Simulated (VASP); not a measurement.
# Ta (C2/m) in VASP: single point with PBE

Aim: the single point of Ta with PBE.

Everything below comes from runs of VASP 6.6.1. Logs are shortened: lines on timing, memory, paths and dates and some standing lists are left out, and cuts for length are marked.

## 1. The cell of the first run

The typed cell holds 2 atoms: a = 2.876 Å, b = 2.876 Å, c = 4.693 Å, α = 89.96°, β = 89.96°, γ = 69.78°.

## 2. Single point, PBE (atoms taken out, then relaxed in part)

Contents of INCAR:

```
SYSTEM = Ta
  ALGO = Normal
  EDIFF = 1E-6
  ENCUT = 520
  GGA = PE
  ISIF = 2
  ISMEAR = 0
  LASPH = .True.
  LCHARG = .False.
  LREAL = .False.
  LWAVE = .False.
  NBANDS = 18
  NELM = 80
  PREC = Accurate
  SIGMA = 0.1
```

Contents of KPOINTS:

```
k-points
0
Gamma
  8 8 4
  0 0 0
```

Contents of POSCAR:

```
Ta
1.0
    2.3549602384     -1.6453410673      0.1454385836
    2.3549602384      1.6453410673      0.1454385836
   -0.2856543796      0.0000000000      4.6840153038
Ta
2
Direct
    0.2498817424      0.2498817424      0.2497158416
    0.7501182576      0.7501182576      0.7502841584
```

Potentials or basis: VASP PAW PBE potentials, release 64 (Ta_pv).

Run with:

```console
cat potpaw_PBE.64/Ta_pv/POTCAR > POTCAR
mpirun -np 1 vasp_std > vasp.out
```

OUTCAR:

```text
SYSTEM = Ta
   EDIFF = 1E-6
   ENCUT = 520
   GGA = PE
   ISIF = 2
   ISMEAR = 0
   LASPH = .True.
   LREAL = .False.
   NELM = 80
   PREC = Accurate

 ion  position               nearest neighbor table
   1  0.250  0.250  0.250-   2 2.86   2 2.86   2 2.87   2 2.87   2 3.33   2 3.33   2 3.33   2 3.33

   2  0.750  0.750  0.750-   1 2.86   1 2.86   1 2.87   1 2.87   1 3.33   1 3.33   1 3.33   1 3.33

  LATTYP: Found a base centered monoclinic cell.
 ALAT       =     4.7188939831
 B/A-ratio  =     0.6973418234
 C/A-ratio  =     0.9944528409
 COS(beta)  =    -0.0007705633

  Lattice vectors:

 A1 = (  -2.3549602384,   1.6453410673,  -0.1454385836)
 A2 = (  -2.3549602384,  -1.6453410673,  -0.1454385836)
 A3 = (  -0.2856543796,   0.0000000000,   4.6840153038)

Analysis of symmetry for initial positions (statically):
=====================================================================
 Subroutine PRICEL returns:
 Original cell was already a primitive cell.

 Routine SETGRP: Setting up the symmetry group for a
 base centered monoclinic supercell.

 Subroutine GETGRP returns: Found  4 space group operations
 (whereof  4 operations were pure point group operations)
 out of a pool of  4 trial point group operations.

The static configuration has the point symmetry C_2h.

Analysis of symmetry for dynamics (positions and initial velocities):
=====================================================================
 Subroutine PRICEL returns:
 Original cell was already a primitive cell.

 Routine SETGRP: Setting up the symmetry group for a
 base centered monoclinic supercell.

 Subroutine GETGRP returns: Found  4 space group operations
 (whereof  4 operations were pure point group operations)
 out of a pool of  4 trial point group operations.

The dynamic configuration has the point symmetry C_2h.

 Subroutine INISYM returns: Found  4 space group operations
 (whereof  4 operations are pure point group operations),
 and found     1 'primitive' translations

----------------------------------------------------------------------------------------

                                     Primitive cell

  volume of cell :      36.4351

  direct lattice vectors                    reciprocal lattice vectors
     2.354960238 -1.645341067  0.145438584     0.211521151 -0.303888361  0.012899604
     2.354960238  1.645341067  0.145438584     0.211521151  0.303888361  0.012899604
    -0.285654380  0.000000000  4.684015304    -0.013135455  0.000000000  0.212690979

  length of vectors
     2.876480025  2.876480025  4.692717527     0.370480408  0.370480408  0.213096205

  position of ions in fractional coordinates (direct lattice)
     0.249881742  0.249881742  0.249715842
     0.750118258  0.750118258  0.750284158

  ion indices of the primitive-cell ions
   primitive index   ion index
                 1           1
                 2           2

----------------------------------------------------------------------------------------

 KPOINTS: k-points

Automatic generation of k-mesh.
 Grid dimensions read from file:
 generate k-points for:    8    8    4

 Generating k-lattice:

  Cartesian coordinates                     Fractional coordinates (reciprocal lattice)
     0.026440144 -0.037986045  0.001612451     0.125000000 -0.000000000  0.000000000
     0.026440144  0.037986045  0.001612451    -0.000000000  0.125000000  0.000000000
    -0.003283864  0.000000000  0.053172745     0.000000000  0.000000000  0.250000000

  Length of vectors
     0.046310051  0.046310051  0.053274051

  Shift w.r.t. Gamma in fractional coordinates (k-lattice)
     0.000000000  0.000000000  0.000000000

 Subroutine IBZKPT returns following result:
 ===========================================

 Found     78 irreducible k-points:

 Following reciprocal coordinates:
            Coordinates               Weight
  0.000000  0.000000  0.000000      1.000000
  0.125000 -0.000000  0.000000      4.000000
  0.250000 -0.000000  0.000000      4.000000
  0.375000 -0.000000  0.000000      4.000000
  0.500000 -0.000000  0.000000      2.000000
  0.125000  0.125000  0.000000      2.000000
[... 16 lines left out ...]
  0.125000 -0.000000  0.250000      4.000000
  0.250000  0.000000  0.250000      4.000000
 [... further k-points ...]
   k-points           NKPTS =     78   k-points in BZ     NKDIM =     78   number of bands    NBANDS=     18
   number of dos      NEDOS =    301   number of ions     NIONS =      2
   total plane-waves  NPLWV =  20736
   dimension x,y,z NGX =    24 NGY =   24 NGZ =   36
   dimension x,y,z NGXF=    48 NGYF=   48 NGZF=   72
   ions per type =               2
   NGX,Y,Z   is equivalent  to a cutoff of  13.87, 13.87, 12.75 a.u.
   NGXF,Y,Z  is equivalent  to a cutoff of  27.74, 27.74, 25.51 a.u.
 SYSTEM =  Ta
   PREC   = accura    normal or accurate (medium, high low for compatibility)
   ISTART =      0    job   : 0-new  1-cont  2-samecut
   ICHARG =      2    charge: 1-file 2-atom 10-const
   ISPIN  =      1    spin polarized calculation?
   LNONCOLLINEAR =      F non collinear calculations
   LSORBIT =      F    spin-orbit coupling
   LASPH  =      T    aspherical Exc in radial PAW
   ENCUT  =  520.0 eV  38.22 Ry    6.18 a.u.   5.35  5.35  8.73*2*pi/ulx,y,z
   NELM   =     80;   NELMIN=  2; NELMDL= -5     # of ELM steps
   EDIFF  = 0.1E-05   stopping-criterion for ELM
   LREAL  =      F    real-space projection
   EDIFFG = 0.1E-04   stopping-criterion for IOM
   NSW    =      0    number of steps for IOM
   IBRION =     -1    ionic relax: 0-MD 1-quasi-New 2-CG
   NFREE  =      0    steps in history (QN), initial steepest desc. (CG)
   ISIF   =      2    stress and relaxation
   ISYM   =      2    0-nonsym 1-usesym 2-fastsym
   POTIM  = 0.5000    time-step for ionic-motion
   TEBEG  =    0.0;   TEEND  =   0.0 temperature during run
   PSTRESS=    0.0 pullay stress
   NELECT =      22.0000    total number of electrons
   NUPDOWN=      -1.0000    fix difference up-down
   EMIN   =  10.00;   EMAX   =-10.00  energy-range for DOS
   EFERMI =   0.00;   METHOD = LEGACY
   ISMEAR =     0;   SIGMA  =   0.10  broadening in eV -4-tet -1-fermi 0-gaus
   EFERMI_NEDOS =   21; number of points for ismear=-14 and -15
   IALGO  =     38    algorithm
   IMIX   =      4    mixing-type and parameters
     AMIX     =   0.40;   BMIX     =  1.00
     AMIX_MAG =   1.60;   BMIX_MAG =  1.00
  volume/ion in A,a.u.               =      18.22       122.94
  Fermi-wavevector in a.u.,A,eV,Ry     =   1.383701  2.614816 26.050100  1.914628
  Thomas-Fermi vector in A             =   2.508274
   LORBIT       =      0    0 simple, 1 ext, 2 COOP (PROOUT), +10 PAW based schemes
   GGA     = PE    functional components
   LHFCALC =     F    Hartree Fock is set to
   AEXX    =    0.0000 exact exchange contribution
   IVDW    =     0    specifies the selected vdW correction
   LEPSILON=     F    determine dielectric tensor
   LRPA    =     F    only Hartree local field effects (RPA)
 non-spin polarized calculation
 Gauss-broadening in eV      SIGMA  =   0.10
  energy-cutoff  :      520.00
  volume of cell :       36.44
 maximum number of plane-waves:       995
 NGX is ok and might be reduce to    24
   NGX = 11   NGY = 11   NGZ = 17

 number of electron      21.9999998 magnetization

 Free energy of the ion-electron system (eV)
  ---------------------------------------------------
  ext. energy  EPLUGINS =         0.00000000
  ---------------------------------------------------
  free energy    TOTEN  =       -23.65299674 eV

  energy without entropy =      -23.63998190  energy(sigma->0) =      -23.64648932

 E-fermi :   5.4044     XC(G=0): -12.5589

 val. band max:        5.3911087617   @ k =  -0.2500   0.1250  -0.0000
 cond. band min:       5.4132487154   @ k =   0.5000   0.3750   0.5000
 fundamental gap:      0.0221399537
 Fermi energy:         5.4043792559

 k-point     1 :       0.0000    0.0000    0.0000
  band No.  band energies     occupation
      1     -28.8487      2.00000
      2     -28.0880      2.00000
      3     -27.7272      2.00000
      4     -27.7253      2.00000
      5     -27.7200      2.00000
      6     -27.7036      2.00000
[... 10 lines left out ...]
     17      10.1491      0.00000
     18      13.1009      0.00000

 k-point     2 :       0.1250   -0.0000    0.0000
  band No.  band energies     occupation
      1     -28.7935      2.00000
      2     -28.1447      2.00000
      3     -27.8595      2.00000
      4     -27.7858      2.00000
      5     -27.7366      2.00000
      6     -27.7339      2.00000
[... 10 lines left out ...]
     17      10.4271      0.00000
     18      13.7517      0.00000

 k-point     3 :       0.2500   -0.0000    0.0000
  band No.  band energies     occupation
      1     -28.6408      2.00000
      2     -28.3424      2.00000
      3     -28.1796      2.00000
      4     -27.8572      2.00000
      5     -27.8266      2.00000
      6     -27.7706      2.00000
[... 10 lines left out ...]
     17      10.2163      0.00000
     18      14.6147      0.00000

 k-point     4 :       0.3750   -0.0000    0.0000
  band No.  band energies     occupation
      1     -28.5692      2.00000
      2     -28.4946      2.00000
      3     -28.4245      2.00000
      4     -27.9822      2.00000
      5     -27.8707      2.00000
      6     -27.8135      2.00000
[... 375 lines left out ...]
      4     -27.7755      2.00000
      5     -27.7269      2.00000
      6     -27.7255      2.00000
[... 10 lines left out ...]
     17       9.9010      0.00000
     18      11.3821      0.00000

 k-point    23 :       0.1250   -0.0000    0.2500
  band No.  band energies     occupation
      1     -28.6693      2.00000
      2     -28.0757      2.00000
      3     -28.0103      2.00000
      4     -27.7971      2.00000
      5     -27.7844      2.00000
      6     -27.7366      2.00000
[... 10 lines left out ...]
     17      10.1118      0.00000
     18      12.0665      0.00000

 k-point    24 :       0.2500    0.0000    0.2500
  band No.  band energies     occupation
      1     -28.6458      2.00000
      2     -28.3067      2.00000
      3     -28.1961      2.00000
      4     -27.9036      2.00000
      5     -27.8436      2.00000
      6     -27.7222      2.00000
[... 10 lines left out ...]
     17      10.0714      0.00000
     18      13.5842      0.00000

 [... further k-points ...]

------------------------ aborting loop because EDIFF is reached ----------------------------------------

  FORCE on cell =-STRESS in cart. coord.  units (eV):
  Direction    XX          YY          ZZ          XY          YZ          ZX
  --------------------------------------------------------------------------------------
  -------------------------------------------------------------------------------------
  Total        0.0516894      0.0466689      0.0164264      0.0000000      0.0000000     -0.0112080
  in kB        2.2729571      2.0521925      0.7223234      0.0000000      0.0000000     -0.4928560
  external PRESSURE =       1.6824910 kB  Pullay stress =       0.0000000 kB

 VOLUME and BASIS-vectors are now :
 -----------------------------------------------------------------------------
  energy-cutoff  :      520.00
  volume of cell :       36.44
      direct lattice vectors                 reciprocal lattice vectors
     2.354960238 -1.645341067  0.145438584     0.211521151 -0.303888361  0.012899604
     2.354960238  1.645341067  0.145438584     0.211521151  0.303888361  0.012899604
    -0.285654380  0.000000000  4.684015304    -0.013135455  0.000000000  0.212690979

 POSITION                                       TOTAL-FORCE (eV/Angst)
 -----------------------------------------------------------------------------------
      1.10559      0.00000      1.24236         0.001050      0.000000      0.010493
      3.31868      0.00000      3.73253        -0.001050      0.000000     -0.010493
 -----------------------------------------------------------------------------------
    total drift:                               -0.000000     -0.000000     -0.000000

  FREE ENERGIE OF THE ION-ELECTRON SYSTEM (eV)
  ---------------------------------------------------
  free  energy   TOTEN  =       -23.6529967405 eV

  energy  without entropy=      -23.6399818989  energy(sigma->0) =      -23.64648932
```

Wall time 16 s (1 thread of Intel Xeon Platinum 8559C (Emerald Rapids), shared host); peak memory 0.17 GiB.

Results:

| Property | Result |
| --- | --- |
| Free energy | -23.6530 eV |
| Pressure | 0.2 GPa |
| Largest force | 0.011 eV/Å |
| Band gap on the k mesh | zero (bands 11 and 12 overlap by 3.04 eV) |

Forces on the atoms (eV/Å):
```
Ta   0.001  0.000  0.010
Ta  -0.001  0.000 -0.010
```

Levels at points of the mesh, in eV from the Fermi level:
| k point | band 7 | band 8 | band 9 | band 10 | band 11 | band 12 | band 13 | band 14 | band 15 | band 16 |
| --- | --- | --- | --- | --- | --- | --- | --- | --- | --- | --- |
| (0.00, 0.00, 0.00) | -7.88 | -4.34 | -1.41 | 0.64 | 0.73 | 0.82 | 1.52 | 3.67 | 3.86 | 4.06 |
| (0.50, 0.00, 0.00) | -3.10 | -3.10 | -1.41 | -1.40 | -0.56 | -0.55 | 3.51 | 3.52 | 4.88 | 4.89 |
| (0.50, 0.50, 0.00) | -4.35 | -3.76 | -3.73 | -1.43 | 1.43 | 3.75 | 4.83 | 6.66 | 6.77 | 6.78 |
| (0.00, 0.00, 0.50) | -5.62 | -5.62 | -0.45 | -0.43 | -0.10 | -0.08 | 3.22 | 3.22 | 3.29 | 3.32 |
| (0.50, 0.00, 0.50) | -4.33 | -4.33 | -1.57 | -1.56 | 1.55 | 1.56 | 3.88 | 3.90 | 4.89 | 4.89 |
| (0.50, 0.50, 0.50) | -2.91 | -2.90 | -1.91 | -1.90 | 1.18 | 1.21 | 1.68 | 1.69 | 7.12 | 7.12 |

Caveat: the cell differs from its parent crystal (atoms taken out, then relaxed in part); spin-orbit coupling is left out, which moves the levels of the heavy elements.
